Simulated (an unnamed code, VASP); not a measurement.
# One calculation of Si2PbO3, two programs

```
CELL_PARAMETERS angstrom
3.08100 0.00000 0.00000
-1.54050 2.66823 0.00000
0.00000 0.00000 13.31274
ATOMIC_POSITIONS crystal
Si 0.66667 0.33333 0.10065
Si 0.33333 0.66667 0.89935
Pb 0.00000 0.00000 0.50000
O 0.00000 0.00000 0.00000
O 0.33333 0.66667 0.15388
O 0.66667 0.33333 0.84612
```

Alike in both runs: functional PBE; k mesh 12 × 12 × 4; occupations gaussian, width 0.1 eV; no spin polarisation.

The unnamed code relaxed the structure, and its values are those at the end. VASP's run is a single point on that final structure, the one shown.

|  | VASP | unnamed code |
| --- | --- | --- |
| version | VASP 6.6.1 | unnamed code |
| potentials or method | VASP PAW PBE potentials, release 64 (Si, Pb_d, O) | scalar-relativistic, plane waves, PAW |
| plane-wave cutoff (eV) | 520 | 420 |
| valence electrons in the cell | 40 | 40 |

VASP gave:

| Property | Result |
| --- | --- |
| gap on the k mesh at the Fermi level (eV) | none |
| pressure (GPa) | 0.1 |
| rms of the force components (eV/Å) | 0.004 |

Problem. Which values does the unnamed code return?

Solution. gap on the k mesh at the Fermi level (eV): none; pressure (GPa): 0.0; rms of the force components (eV/Å): 0.001.

A gap of «none» marks a metal or a gap that the smearing closes.

Neither program's run includes spin-orbit coupling.

Cost of the runs:

- unnamed code: 79 s of wall time on 1 thread of an AMD EPYC 9R45 (Zen 5), started by `dft run input.yaml --threads 1 --pin off --max-ram 2048MiB --backend cpu --events-out ev --progress --plain --runs-dir out`.

Each time is that of a single run on a shared host, so it is rough. The unnamed code's time covers its whole relaxation, of 15 steps. The unnamed code was a development build. These times show the scale of the cost.
